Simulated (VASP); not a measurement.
Hg, 4 atoms in the cell. The structure is hexagonal, space group P6_3/mmc (No. 194). The conventional cell has a = 3.221 Å, b = 3.221 Å, c = 11.060 Å, α = 90.00°, β = 90.00°, γ = 120.00°. Within 4.2 Å of Hg (site symmetry -3m) lie 12 Hg at 3.22 to 3.33 Å. Within 4.2 Å of Hg (site symmetry -6m2) lie 12 Hg at 3.22 to 3.33 Å. 

| Quantity | Value |
| --- | --- |
| Program | VASP 6.6.1 |
| Task | single point |
| Functional | PBE-based screened hybrid with 100 % exact exchange |
| Potentials or basis | VASP PAW PBE potentials, release 64 (Hg) |
| Cutoff | 520 eV |
| k mesh | 6 × 6 × 2 |
| Occupations | fermi-dirac, width 0.02 eV |
| Spin | no spin polarisation |
| Dipole correction | no |
| Grid for exact exchange (PRECFOCK) | Normal |
| Share of exact exchange | 1 |
| Further INCAR settings | ALGO = Normal; EDIFF = 1e-06; NBANDS = 32 |
| Screening parameter | 0.5 1/Å |

Potentials or basis: VASP PAW PBE potentials, release 64 (Hg).

The run is started by

```console
$ cat potpaw_PBE.64/Hg/POTCAR > POTCAR
$ cp INCAR.step1 INCAR
$ mpirun -np 4 vasp_std > vasp.out
$ cp INCAR.step2 INCAR
$ mpirun -np 4 vasp_std > vasp.out
```

Hardware: 4 MPI ranks on AMD EPYC 7R43 64-Core Processor (Zen 3), with other jobs on the host.

Question: Estimate the wall time of this run.

Answer: Run time: 110 min on 4 MPI ranks on AMD EPYC 7R43 64-Core Processor (Zen 3), on a shared host, peak memory 0.32 GiB a rank. Counts: k points 14.
